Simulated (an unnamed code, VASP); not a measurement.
# ZrO2 in VASP and in the unnamed code

File POSCAR:

```
ZrO2
1.0
    0.0000000000      2.5350000000      2.5350000000
    2.5350000000      0.0000000000      2.5350000000
    2.5350000000      2.5350000000      0.0000000000
Zr O
1 2
Direct
    0.0000000000      0.0000000000      0.0000000000
    0.2500000000      0.2500000000      0.2500000000
    0.7500000000      0.7500000000      0.7500000000
```

INCAR.step1

```
SYSTEM = ZrO2
ALGO     = Normal         ! electronic algorithm
EDIFF    = 1E-5           ! SCF threshold, eV
EDIFFG   = -0.005         ! ionic threshold
ENCUT    = 660            ! plane-wave cutoff, eV
GGA      = PE             ! functional
GGA_COMPAT= .False.      
IBRION   = 2              ! ionic algorithm
ISIF     = 3              ! what is computed and relaxed
ISMEAR   = -1             ! smearing method
LASPH    = .True.         ! aspherical terms in the spheres
LCHARG   = .False.        ! write CHGCAR
LREAL    = .False.        ! projectors in reciprocal space
LWAVE    = .True.         ! write WAVECAR
NELM     = 120            ! most SCF steps
NELMIN   = 4            
NSW      = 100            ! ionic steps
PREC     = Accurate       ! precision mode
SIGMA    = 0.1            ! smearing width, eV
```

INCAR.step2

```
SYSTEM = ZrO2
ALGO     = Normal         ! electronic algorithm
EDIFF    = 1E-7           ! SCF threshold, eV
EDIFFG   = -0.002         ! ionic threshold
ENCUT    = 660            ! plane-wave cutoff, eV
GGA_COMPAT= .False.      
IBRION   = 2              ! ionic algorithm
ISIF     = 3              ! what is computed and relaxed
ISMEAR   = -1             ! smearing method
ISTART   = 1            
LASPH    = .True.         ! aspherical terms in the spheres
LCHARG   = .False.        ! write CHGCAR
LMIXTAU  = .True.       
LREAL    = .False.        ! projectors in reciprocal space
LWAVE    = .False.        ! write WAVECAR
METAGGA  = R2SCAN         ! meta-GGA
NELM     = 120            ! most SCF steps
NELMIN   = 4            
NSW      = 100            ! ionic steps
PREC     = Accurate       ! precision mode
SIGMA    = 0.1            ! smearing width, eV
```

Contents of KPOINTS:

```
k-points
0
Gamma
  14 14 14
  0 0 0
```

Input for the unnamed code:

```yaml
crystal:
  lattice:
    - [0.0, 2.535, 2.535]
    - [2.535, 0.0, 2.535]
    - [2.535, 2.535, 0.0]
  atoms:
    - { symbol: Zr, position: [0.0, 0.0, 0.0] }
    - { symbol: O, position: [0.25, 0.25, 0.25] }
    - { symbol: O, position: [0.75, 0.75, 0.75] }
kpoints:
  mp_grid: { grid: [14, 14, 14] }
scf:
  occupations: { method: fermi_dirac, width: 0.1 }
hamiltonian:
  xc: r2scan
  pseudopotentials: { kind: paw }
relax:
  f_tol: 0.002
  max_steps: 80
  cell: {}
output:
  forces: true
  stress: true
```

Alike in both runs: task relaxation of cell and atoms; functional r2SCAN; k mesh 14 × 14 × 14; occupations fermi-dirac, width 0.1 eV; no spin polarisation.

|  | VASP | unnamed code |
| --- | --- | --- |
| version | VASP 6.6.1 | unnamed code |
| potentials or method | VASP PAW PBE potentials, release 64 (Zr_sv, O) | PAW with the unnamed code's default frozen-core files, scalar-relativistic |
| plane-wave cutoff (eV) | 660 | 500 |
| valence electrons in the cell | 24 | 24 |

```tsv
	VASP	unnamed code	unnamed code less VASP
relaxed volume (Å³/atom)	10.99	10.99	-0.002
relaxed length of the cell vector where the two differ most in proportion (Å)	3.599	3.599	-0.0002
```

VASP's potentials were made for PBE, not for r2SCAN.

Time and hardware:

|  | VASP | unnamed code |
| --- | --- | --- |
| wall time | not given | 15 s |
| run on | 1 core | 1 thread |
| processor | virtual AMD Turin | Intel Xeon Platinum 8488C (Sapphire Rapids) |
| launch command | `mpirun -np 1 vasp_std > vasp.out` | `dft run input.yaml --threads 1 --pin off --max-ram 3072MiB --backend cpu --events-out ev --progress --plain --runs-dir out` |

Each time is that of a single run on a shared host, so it is rough. The unnamed code's time covers its whole relaxation, of 4 steps. The unnamed code was a development build.
